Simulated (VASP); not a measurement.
# BeS3 (Fm-3m) in VASP: notebook

Runs on BeS3. Level: PBE. Tasks: single point, relaxation of cell and atoms.

All numbers are computed with VASP 6.6.1; they aren't measurements. Logs are shortened: lines on timing, memory, paths and dates and some standing lists are left out, and cuts for length are marked.

## (1) The cell of the first run

Symmetry: Fm-3m, No. 225, cubic system. Conventional cell: a = 6.085 Å, b = 6.085 Å, c = 6.085 Å, α = 90.00°, β = 90.00°, γ = 90.00°. Within 3.5 Å of Be (site symmetry m-3m) lie 14 S at 2.63 to 3.04 Å. S (site symmetry m-3m) has 8 S at 2.63 Å and 6 Be at 3.04 Å within 3.5 Å. Within 3.5 Å of S (site symmetry -43m) lie 4 Be at 2.63 Å and 10 S at 2.63 to 3.04 Å.

## (2) Single point, PBE

INCAR

```
ALGO = Normal ; EDIFF = 1E-6
ENCUT = 600 ; GGA = PE
GGA_COMPAT = F ; ISIF = 2
ISMEAR = 0 ; LASPH = T
LCHARG = T ; LELF = T
LREAL = F ; LVHAR = T
LWAVE = F ; NBANDS = 18
NELM = 120 ; PREC = Accurate
SIGMA = 0.1
```

KPOINTS

```
k-points
0
Gamma
  6 6 6
```

POSCAR

```
BeS3
1.0
    0.0000000000      3.0425965326      3.0425965326
    3.0425965326      0.0000000000      3.0425965326
    3.0425965326      3.0425965326      0.0000000000
Be S
1 3
Direct
    0.0000000000      0.0000000000      0.0000000000
    0.5000000000      0.5000000000      0.5000000000
    0.2500000000      0.2500000000      0.2500000000
    0.7500000000      0.7500000000      0.7500000000
```

Potentials or basis: VASP PAW PBE potentials, release 64 (Be, S).

Launch:

```
> cat potpaw_PBE.64/Be/POTCAR potpaw_PBE.64/S/POTCAR > POTCAR
> mpirun -np 1 vasp_std > vasp.out
```

OUTCAR:

```text
EDIFF = 1E-6
   ENCUT = 600
   GGA = PE
   ISIF = 2
   ISMEAR = 0
   LASPH = T
   LREAL = F
   NELM = 120
   PREC = Accurate

 ion  position               nearest neighbor table
   1  0.000  0.000  0.000-
   2  0.500  0.500  0.500-   3 2.63   3 2.63   3 2.63   4 2.63   4 2.63   4 2.63   4 2.63   3 2.63

   3  0.250  0.250  0.250-   2 2.63   2 2.63   2 2.63   2 2.63
   4  0.750  0.750  0.750-   2 2.63   2 2.63   2 2.63   2 2.63

  LATTYP: Found a face centered cubic cell.
 ALAT       =     6.0851930652

  Lattice vectors:

 A1 = (   0.0000000000,   3.0425965326,   3.0425965326)
 A2 = (   3.0425965326,   0.0000000000,   3.0425965326)
 A3 = (   3.0425965326,   3.0425965326,   0.0000000000)

Analysis of symmetry for initial positions (statically):
=====================================================================
 Subroutine PRICEL returns:
 Original cell was already a primitive cell.

 Routine SETGRP: Setting up the symmetry group for a
 face centered cubic supercell.

 Subroutine GETGRP returns: Found 48 space group operations
 (whereof 48 operations were pure point group operations)
 out of a pool of 48 trial point group operations.

The static configuration has the point symmetry O_h .

Analysis of symmetry for dynamics (positions and initial velocities):
=====================================================================
 Subroutine PRICEL returns:
 Original cell was already a primitive cell.

 Routine SETGRP: Setting up the symmetry group for a
 face centered cubic supercell.

 Subroutine GETGRP returns: Found 48 space group operations
 (whereof 48 operations were pure point group operations)
 out of a pool of 48 trial point group operations.

The dynamic configuration has the point symmetry O_h .

 Subroutine INISYM returns: Found 48 space group operations
 (whereof 48 operations are pure point group operations),
 and found     1 'primitive' translations

----------------------------------------------------------------------------------------

                                     Primitive cell

  volume of cell :      56.3330

  direct lattice vectors                    reciprocal lattice vectors
     0.000000000  3.042596533  3.042596533    -0.164333323  0.164333323  0.164333323
     3.042596533  0.000000000  3.042596533     0.164333323 -0.164333323  0.164333323
     3.042596533  3.042596533  0.000000000     0.164333323  0.164333323 -0.164333323

  length of vectors
     4.302881281  4.302881281  4.302881281     0.284633666  0.284633666  0.284633666

  position of ions in fractional coordinates (direct lattice)
     0.000000000  0.000000000  0.000000000
     0.500000000  0.500000000  0.500000000
     0.250000000  0.250000000  0.250000000
     0.750000000  0.750000000  0.750000000

  ion indices of the primitive-cell ions
   primitive index   ion index
                 1           1
                 2           2
                 3           3
                 4           4

----------------------------------------------------------------------------------------

 KPOINTS: k-points

Automatic generation of k-mesh.
 Grid dimensions read from file:
 generate k-points for:    6    6    6

 Generating k-lattice:

  Cartesian coordinates                     Fractional coordinates (reciprocal lattice)
    -0.027388887  0.027388887  0.027388887     0.166666667  0.000000000  0.000000000
     0.027388887 -0.027388887  0.027388887     0.000000000  0.166666667  0.000000000
     0.027388887  0.027388887 -0.027388887     0.000000000  0.000000000  0.166666667

  Length of vectors
     0.047438944  0.047438944  0.047438944

  Shift w.r.t. Gamma in fractional coordinates (k-lattice)
     0.000000000  0.000000000  0.000000000

 Subroutine IBZKPT returns following result:
 ===========================================

 Found     16 irreducible k-points:

 Following reciprocal coordinates:
            Coordinates               Weight
  0.000000  0.000000  0.000000      1.000000
  0.166667  0.000000  0.000000      8.000000
  0.333333  0.000000  0.000000      8.000000
  0.500000  0.000000  0.000000      4.000000
  0.166667  0.166667  0.000000      6.000000
  0.333333  0.166667  0.000000     24.000000
[... 8 lines left out ...]
 -0.333333  0.333333  0.166667     24.000000
 -0.333333  0.500000  0.166667     12.000000
   k-points           NKPTS =     16   k-points in BZ     NKDIM =     16   number of bands    NBANDS=     18
   number of dos      NEDOS =    301   number of ions     NIONS =      4
   total plane-waves  NPLWV =  46656
   dimension x,y,z NGX =    36 NGY =   36 NGZ =   36
   dimension x,y,z NGXF=    72 NGYF=   72 NGZF=   72
   ions per type =               1   3
   NGX,Y,Z   is equivalent  to a cutoff of  13.91, 13.91, 13.91 a.u.
   NGXF,Y,Z  is equivalent  to a cutoff of  27.82, 27.82, 27.82 a.u.
 SYSTEM =  unknown system
   PREC   = accura    normal or accurate (medium, high low for compatibility)
   ISTART =      0    job   : 0-new  1-cont  2-samecut
   ICHARG =      2    charge: 1-file 2-atom 10-const
   ISPIN  =      1    spin polarized calculation?
   LNONCOLLINEAR =      F non collinear calculations
   LSORBIT =      F    spin-orbit coupling
   LASPH  =      T    aspherical Exc in radial PAW
   ENCUT  =  600.0 eV  44.10 Ry    6.64 a.u.   8.59  8.59  8.59*2*pi/ulx,y,z
   NELM   =    120;   NELMIN=  2; NELMDL= -5     # of ELM steps
   EDIFF  = 0.1E-05   stopping-criterion for ELM
   LREAL  =      F    real-space projection
   EDIFFG = 0.1E-04   stopping-criterion for IOM
   NSW    =      0    number of steps for IOM
   IBRION =     -1    ionic relax: 0-MD 1-quasi-New 2-CG
   NFREE  =      0    steps in history (QN), initial steepest desc. (CG)
   ISIF   =      2    stress and relaxation
   ISYM   =      2    0-nonsym 1-usesym 2-fastsym
   POTIM  = 0.5000    time-step for ionic-motion
   TEBEG  =    0.0;   TEEND  =   0.0 temperature during run
   PSTRESS=    0.0 pullay stress
   NELECT =      20.0000    total number of electrons
   NUPDOWN=      -1.0000    fix difference up-down
   EMIN   =  10.00;   EMAX   =-10.00  energy-range for DOS
   EFERMI =   0.00;   METHOD = LEGACY
   ISMEAR =     0;   SIGMA  =   0.10  broadening in eV -4-tet -1-fermi 0-gaus
   EFERMI_NEDOS =   21; number of points for ismear=-14 and -15
   IALGO  =     38    algorithm
   IMIX   =      4    mixing-type and parameters
     AMIX     =   0.40;   BMIX     =  1.00
     AMIX_MAG =   1.60;   BMIX_MAG =  1.00
  volume/ion in A,a.u.               =      14.08        95.04
  Fermi-wavevector in a.u.,A,eV,Ry     =   1.159214  2.190598 18.283213  1.343778
  Thomas-Fermi vector in A             =   2.295809
   LORBIT       =      0    0 simple, 1 ext, 2 COOP (PROOUT), +10 PAW based schemes
   GGA     = PE    functional components
   LHFCALC =     F    Hartree Fock is set to
   AEXX    =    0.0000 exact exchange contribution
   IVDW    =     0    specifies the selected vdW correction
   LEPSILON=     F    determine dielectric tensor
   LRPA    =     F    only Hartree local field effects (RPA)
 non-spin polarized calculation
 Gauss-broadening in eV      SIGMA  =   0.10
  energy-cutoff  :      600.00
  volume of cell :       56.33
 maximum number of plane-waves:      1895
 NGX is ok and might be reduce to    36
   NGX = 17   NGY = 17   NGZ = 17

 number of electron      20.0000002 magnetization

 Free energy of the ion-electron system (eV)
  ---------------------------------------------------
  ext. energy  EPLUGINS =         0.00000000
  ---------------------------------------------------
  free energy    TOTEN  =       -12.53867257 eV

  energy without entropy =      -12.52730559  energy(sigma->0) =      -12.53298908

 E-fermi :   7.6199     XC(G=0): -11.0007

 val. band max:        7.5691749632   @ k =   0.3333   0.0000   0.0000
 cond. band min:       7.6344856154   @ k =   0.5000   0.3333   0.1667
 fundamental gap:      0.0653106522
 Fermi energy:         7.6198523936

 k-point     1 :       0.0000    0.0000    0.0000
  band No.  band energies     occupation
      1      -9.2214      2.00000
      2      -3.3590      2.00000
      3      -2.1563      2.00000
      4       3.3232      2.00000
      5       3.3232      2.00000
      6       3.3232      2.00000
[... 10 lines left out ...]
     17      14.4058      0.00000
     18      14.4058      0.00000

 k-point     2 :       0.1667    0.0000    0.0000
  band No.  band energies     occupation
      1      -8.9633      2.00000
      2      -3.7440      2.00000
      3      -2.6663      2.00000
      4       2.3809      2.00000
      5       2.5833      2.00000
      6       2.5833      2.00000
[... 10 lines left out ...]
     17      14.2619      0.00000
     18      14.2619      0.00000

 k-point     3 :       0.3333    0.0000    0.0000
  band No.  band energies     occupation
      1      -8.2338      2.00000
      2      -4.9804      2.00000
      3      -3.2953      2.00000
      4       2.1454      2.00000
      5       2.1454      2.00000
      6       2.5101      2.00000
[... 10 lines left out ...]
     17      16.0139      0.00000
     18      16.0139      0.00000

 k-point     4 :       0.5000    0.0000    0.0000
  band No.  band energies     occupation
      1      -7.5179      2.00000
      2      -6.0048      2.00000
      3      -3.4807      2.00000
      4       2.0190      2.00000
      5       2.0190      2.00000
      6       2.6432      2.00000
[... 207 lines left out ...]
      4       0.4340      2.00000
      5       1.8263      2.00000
      6       2.9504      2.00000
[... 10 lines left out ...]
     17      15.7757      0.00000
     18      17.7772      0.00000

 k-point    15 :      -0.3333    0.3333    0.1667
  band No.  band energies     occupation
      1      -6.8473      2.00000
      2      -5.7644      2.00000
      3      -4.8995      2.00000
      4       0.0932      2.00000
      5       2.3556      2.00000
      6       2.6367      2.00000
[... 10 lines left out ...]
     17      17.4779      0.00000
     18      17.4961      0.00000

 k-point    16 :      -0.3333    0.5000    0.1667
  band No.  band energies     occupation
      1      -6.2844      2.00000
      2      -6.0364      2.00000
      3      -5.2311      2.00000
      4      -0.2100      2.00000
      5       1.5440      2.00000
      6       3.2891      2.00000
[... 10 lines left out ...]
     17      16.7160      0.00000
     18      17.2610      0.00000

------------------------ aborting loop because EDIFF is reached ----------------------------------------

  FORCE on cell =-STRESS in cart. coord.  units (eV):
  Direction    XX          YY          ZZ          XY          YZ          ZX
  --------------------------------------------------------------------------------------
  -------------------------------------------------------------------------------------
  Total       -0.0650643     -0.0650643     -0.0650643     -0.0000000      0.0000000     -0.0000000
  in kB       -1.8505058     -1.8505058     -1.8505058     -0.0000000      0.0000000     -0.0000000
  external PRESSURE =      -1.8505058 kB  Pullay stress =       0.0000000 kB

 VOLUME and BASIS-vectors are now :
 -----------------------------------------------------------------------------
  energy-cutoff  :      600.00
  volume of cell :       56.33
      direct lattice vectors                 reciprocal lattice vectors
     0.000000000  3.042596533  3.042596533    -0.164333323  0.164333323  0.164333323
     3.042596533  0.000000000  3.042596533     0.164333323 -0.164333323  0.164333323
     3.042596533  3.042596533  0.000000000     0.164333323  0.164333323 -0.164333323

 POSITION                                       TOTAL-FORCE (eV/Angst)
 -----------------------------------------------------------------------------------
      0.00000      0.00000      0.00000         0.000000     -0.000000      0.000000
      3.04260      3.04260      3.04260         0.000000     -0.000000      0.000000
      1.52130      1.52130      1.52130        -0.000000     -0.000000     -0.000000
      4.56389      4.56389      4.56389         0.000000      0.000000      0.000000
 -----------------------------------------------------------------------------------
    total drift:                                0.000000      0.000000      0.000000

  FREE ENERGIE OF THE ION-ELECTRON SYSTEM (eV)
  ---------------------------------------------------
  free  energy   TOTEN  =       -12.5386725676 eV

  energy  without entropy=      -12.5273055872  energy(sigma->0) =      -12.53298908
```

Wall time 28 s (1 thread of Intel Xeon 8259CL, shared host); peak memory 0.19 GiB.

Results:

| Property | Result |
| --- | --- |
| Free energy | -12.5387 eV |
| Pressure | -0.2 GPa |
| Band gap on the k mesh | zero (bands 10 and 11 overlap by 1.73 eV) |

## (3) Relaxation of cell and atoms, PBE

This run uses another cell than the first one, of 20.20 Å³/atom.

INCAR

```
SYSTEM = BeS3
PREC     = Accurate       ! precision mode
ENCUT    = 600            ! plane-wave cutoff, eV
EDIFF    = 1E-7           ! SCF threshold, eV
ISMEAR   = 0              ! smearing method
SIGMA    = 0.1            ! smearing width, eV
LREAL    = .False.        ! projectors in reciprocal space
LASPH    = .True.         ! aspherical terms in the spheres
NELM     = 120            ! most SCF steps
ALGO     = Normal         ! electronic algorithm
ISIF     = 3              ! what is computed and relaxed
LWAVE    = .False.        ! write WAVECAR
LCHARG   = .False.        ! write CHGCAR
GGA      = PE             ! functional
IBRION   = 2              ! ionic algorithm
NSW      = 90             ! ionic steps
EDIFFG   = -0.04          ! ionic threshold
GGA_COMPAT= .False.      
NELMIN   = 4
```

KPOINTS

```
regular mesh
0
Gamma
  4 4 4
  0 0 0
```

POSCAR

```
BeS3
1.0
    0.0000000000      3.4311384582      3.4311384582
    3.4311384582      0.0000000000      3.4311384582
    3.4311384582      3.4311384582      0.0000000000
Be S
1 3
Direct
    0.0000000000      0.0000000000      0.0000000000
    0.5000000000      0.5000000000      0.5000000000
    0.2500000000      0.2500000000      0.2500000000
    0.7500000000      0.7500000000      0.7500000000
```

Potentials or basis: VASP PAW PBE potentials, release 64 (Be, S).

Launch:

```
> cat potpaw_PBE.64/Be/POTCAR potpaw_PBE.64/S/POTCAR > POTCAR
> mpirun -np 1 vasp_std > vasp.out
```

Run time: 67 s. Hardware: 1 thread of Intel Xeon 8259CL, shared host; peak memory 0.24 GiB.

It converged, with:

- Free energy: -12.5803 eV
- Relaxed volume: 14.15 Å³/atom
- Relaxed cell: a = 4.309 Å, b = 4.309 Å, c = 4.309 Å, α = 60.00°, β = 60.00°, γ = 60.00°
- Space group after relaxing (to 0.1 Å): Fm-3m (No. 225)
- Energy gained by relaxing: 367.5 meV/atom
- Ionic steps: 4
- Pressure after relaxing: 0.1 GPa
- Band gap on the k mesh: zero (bands 10 and 11 overlap by 1.73 eV)

Step by step:
```
step  energy change (eV)  largest force (eV/Å)  pressure (GPa)  volume (Å³)
   1              0.0000                0.0000          -14.21        80.79
   2             -1.3701                0.0000           -6.01        61.60
   3             -1.4686                0.0000           -0.80        57.19
   4             -1.4699                0.0000            0.09        56.59
```

Final structure:
```
CELL_PARAMETERS angstrom
0.00000 3.04724 3.04724
3.04724 0.00000 3.04724
3.04724 3.04724 0.00000
ATOMIC_POSITIONS crystal
Be 0.00000 0.00000 0.00000
S 0.50000 0.50000 0.50000
S 0.25000 0.25000 0.25000
S 0.75000 0.75000 0.75000
```

Levels at points of the mesh, in eV from the Fermi level:
| k point | band 7 | band 8 | band 9 | band 10 | band 11 | band 12 | band 13 | band 14 |
| --- | --- | --- | --- | --- | --- | --- | --- | --- |
| (0.00, 0.00, 0.00) | -4.50 | -4.50 | -4.50 | -1.35 | -1.35 | -1.35 | 1.81 | 4.21 |
| (0.50, 0.00, 0.00) | -4.16 | -4.16 | -1.57 | 0.33 | 0.68 | 0.68 | 3.63 | 3.70 |
| (0.50, 0.50, 0.00) | -1.36 | -0.60 | -0.60 | 0.38 | 0.67 | 0.67 | 2.66 | 5.34 |

Caveat: the k points lie up to 0.45 Å⁻¹ apart in the final cell, too coarse for converged energies and pressures of a metal; the volume moved by over 15 % at a fixed basis, so the end points are rough.

[end of part 1 of 2]
